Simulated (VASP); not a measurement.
GaN: single point with LDA

GaN, a slab with vacuum:

```
Ga N
1.0
     3.13977    0.00000    0.00000
    -1.56989    2.71912    0.00000
     0.00000    0.00000   21.14000
Ga N
1 1
Direct
  0.33333 0.66667 0.64576
  0.00000 0.00000 0.64655
```

- Program: VASP 6.6.1
- Task: single point
- Functional: LDA
- Potentials or basis: VASP PAW LDA potentials, release 64 (Ga_d, N)
- Cutoff: 520 eV
- k mesh: 12 × 12 × 1
- Occupations: gaussian, width 0.04 eV
- Spin: no spin polarisation

The largest force is 0.066 eV/Å and the band gap on the k mesh is 2.54 eV (least direct gap 2.71 eV).

Forces in eV/Å, atoms in the order of the input:
```
Ga   0.000  0.000  0.066
N    0.000  0.000 -0.066
```

Levels at points of the mesh, in eV from the valence-band top:
```
           k point  band 5  band 6  band 7  band 8  band 9  band 10  band 11  band 12  band 13  band 14
(0.00, 0.00, 0.00)  -13.09  -12.38   -2.84   -0.17   -0.17     2.54     5.04     5.48     5.94     6.29
(0.50, 0.00, 0.00)  -13.07  -11.10   -6.32   -2.15   -0.38     4.77     5.61     8.48     9.58     9.95
```

It took 100 s on 1 thread of Intel Xeon 8481C, with other jobs on the host, peak memory 0.25 GiB.
